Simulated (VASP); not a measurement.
# TaCo (Pm-3m) in VASP: further runs, part 2 of 2

VASP 6.6.1.

### Step 4. Single point, LDA, collinear spin, ferromagnetic start

This run uses another cell than the first one, of 13.67 Å³/atom.

INCAR

```
ALGO = Normal
EDIFF = 1E-6
ENCUT = 600
GGA_COMPAT = F
ISIF = 2
ISMEAR = -1
ISPIN = 2
LASPH = T
LCHARG = F
LMAXMIX = 4
LORBIT = 11
LREAL = F
LWAVE = F
MAGMOM = 0 2.5
NBANDS = 21
NELM = 200
PREC = Accurate
SIGMA = 0.15
```

KPOINTS

```
k-points
0
Gamma
  9 9 9
```

POSCAR

```
TaCo
1.0
    3.0128501217      0.0000000000      0.0000000000
    0.0000000000      3.0128501217      0.0000000000
    0.0000000000      0.0000000000      3.0128501217
Ta Co
1 1
Direct
    0.0000000000      0.0000000000      0.0000000000
    0.5000000000      0.5000000000      0.5000000000
```

Potentials or basis: VASP PAW LDA potentials, release 64 (Ta_pv, Co).

On the command line:

```sh
$ cat potpaw_LDA.64/Ta_pv/POTCAR potpaw_LDA.64/Co/POTCAR > POTCAR
$ mpirun -np 1 vasp_std > vasp.out
```

OUTCAR:

```text
EDIFF = 1E-6
   ENCUT = 600
   ISIF = 2
   ISMEAR = -1
   ISPIN = 2
   LASPH = T
   LORBIT = 11
   LREAL = F
   NELM = 200
   PREC = Accurate

 ion  position               nearest neighbor table
   1  0.000  0.000  0.000-   2 2.61   2 2.61   2 2.61   2 2.61   2 2.61   2 2.61   2 2.61   2 2.61

   2  0.500  0.500  0.500-   1 2.61   1 2.61   1 2.61   1 2.61   1 2.61   1 2.61   1 2.61   1 2.61

  LATTYP: Found a simple cubic cell.
 ALAT       =     3.0128501217

  Lattice vectors:

 A1 = (   3.0128501217,   0.0000000000,   0.0000000000)
 A2 = (   0.0000000000,   3.0128501217,   0.0000000000)
 A3 = (   0.0000000000,   0.0000000000,   3.0128501217)

Analysis of symmetry for initial positions (statically):
=====================================================================
 Subroutine PRICEL returns:
 Original cell was already a primitive cell.

 Routine SETGRP: Setting up the symmetry group for a
 simple cubic supercell.
[... 775 lines left out ...]
      3     -25.8606      1.00000
      4      -0.7792      1.00000
      5       3.4800      1.00000
      6       3.4800      1.00000
[... 565 lines left out ...]
     20      24.2397      0.00000
     21      25.1994      0.00000

 [... further k-points ...]

------------------------ aborting loop because EDIFF is reached ----------------------------------------

  FORCE on cell =-STRESS in cart. coord.  units (eV):
  Direction    XX          YY          ZZ          XY          YZ          ZX
  --------------------------------------------------------------------------------------
  -------------------------------------------------------------------------------------
  Total       -0.5609566     -0.5609566     -0.5609566      0.0000000      0.0000000     -0.0000000
  in kB      -32.8630036    -32.8630036    -32.8630036      0.0000000      0.0000000     -0.0000000
  external PRESSURE =     -32.8630036 kB  Pullay stress =       0.0000000 kB

 VOLUME and BASIS-vectors are now :
 -----------------------------------------------------------------------------
  energy-cutoff  :      600.00
  volume of cell :       27.35
      direct lattice vectors                 reciprocal lattice vectors
     3.012850122  0.000000000  0.000000000     0.331911632  0.000000000  0.000000000
     0.000000000  3.012850122  0.000000000     0.000000000  0.331911632  0.000000000
     0.000000000  0.000000000  3.012850122     0.000000000  0.000000000  0.331911632

 POSITION                                       TOTAL-FORCE (eV/Angst)
 -----------------------------------------------------------------------------------
      0.00000      0.00000      0.00000         0.000000      0.000000      0.000000
      1.50643      1.50643      1.50643         0.000000      0.000000      0.000000
 -----------------------------------------------------------------------------------
    total drift:                                0.000000      0.000000     -0.000000

  FREE ENERGIE OF THE ION-ELECTRON SYSTEM (eV)
  ---------------------------------------------------
  free  energy   TOTEN  =       -21.3089978486 eV

  energy  without entropy=      -21.0962296046  energy(sigma->0) =      -21.20261373

 total charge

# of ion       s       p       d       tot
------------------------------------------
    1        0.388   6.207   2.342   8.937
    2        0.550   0.520   7.431   8.501
--------------------------------------------------
tot          0.937   6.727   9.772  17.437

 magnetization (x)

# of ion       s       p       d       tot
------------------------------------------
    1        0.000   0.000  -0.000  -0.000
    2       -0.000  -0.000  -0.000  -0.000
--------------------------------------------------
tot         -0.000  -0.000  -0.000  -0.000
```

It took 39 s on 1 thread of Intel Xeon 8481C, shared host; peak memory 0.16 GiB.

Results:

| Property | Result |
| --- | --- |
| Free energy | -21.3090 eV |
| Pressure | -3.3 GPa |
| Band gap on the k mesh | zero (filled and empty bands overlap) |
| Net moment | 0.00 μB per cell |
| Valence electrons inside the program's atomic spheres | Ta 8.94; Co 8.50 |

Caveat: the cell stands under tension; the moments typed at the start vanished in this run; spin-orbit coupling is left out, which moves the levels of the heavy elements.

### Step 5. Single point, LDA, collinear spin, ferromagnetic start

This run uses another cell than the first one, of 14.44 Å³/atom.

INCAR

```
SYSTEM = TaCo
  PREC = Accurate
  ENCUT = 600
  EDIFF = 1E-6
  ISMEAR = -1
  SIGMA = 0.15
  LREAL = .False.
  LASPH = .True.
  NELM = 200
  ALGO = Normal
  ISIF = 2
  LWAVE = .False.
  LCHARG = .False.
  ISPIN = 2
  MAGMOM = 0 2.5
  LORBIT = 11
  LMAXMIX = 4
  GGA = CA
  NBANDS = 21
  GGA_COMPAT = .False.
```

KPOINTS

```
regular mesh
0
Gamma
  9 9 9
  0 0 0
```

POSCAR

```
TaCo
1.0
    3.0683990000      0.0000000000      0.0000000000
    0.0000000000      3.0683990000      0.0000000000
    0.0000000000      0.0000000000      3.0683990000
Ta Co
1 1
Direct
    0.0000000000      0.0000000000      0.0000000000
    0.5000000000      0.5000000000      0.5000000000
```

On the command line:

```sh
$ cat potpaw_LDA.64/Ta_pv/POTCAR potpaw_LDA.64/Co/POTCAR > POTCAR
$ mpirun -np 1 vasp_std > vasp.out
```

Wall time 2.2 min (1 thread of Intel Xeon (Emerald Rapids), shared host); peak memory 0.18 GiB.

Results (log left out):

```
Free energy                                           : -21.2174 eV
Pressure                                              : -15.3 GPa
Band gap on the k mesh                                : zero (filled and empty bands overlap)
Net moment                                            : 0.00 μB per cell
Valence electrons inside the program's atomic spheres : Ta 8.83; Co 8.39
```

Levels at points of the mesh, in eV from the Fermi level:
Spin up:
```csv
k point,band 7,band 8,band 9,band 10,band 11,band 12,band 13,band 14
"(0.00, 0.00, 0.00)",-1.66,-1.66,-1.66,0.55,0.55,4.09,4.09,4.09
```
Spin down:
| k point | band 7 | band 8 | band 9 | band 10 | band 11 | band 12 | band 13 | band 14 |
| --- | --- | --- | --- | --- | --- | --- | --- | --- |
| (0.00, 0.00, 0.00) | -1.66 | -1.66 | -1.66 | 0.55 | 0.55 | 4.09 | 4.09 | 4.09 |

Caveat: the cell stands under tension; the moments typed at the start vanished in this run; spin-orbit coupling is left out, which moves the levels of the heavy elements.
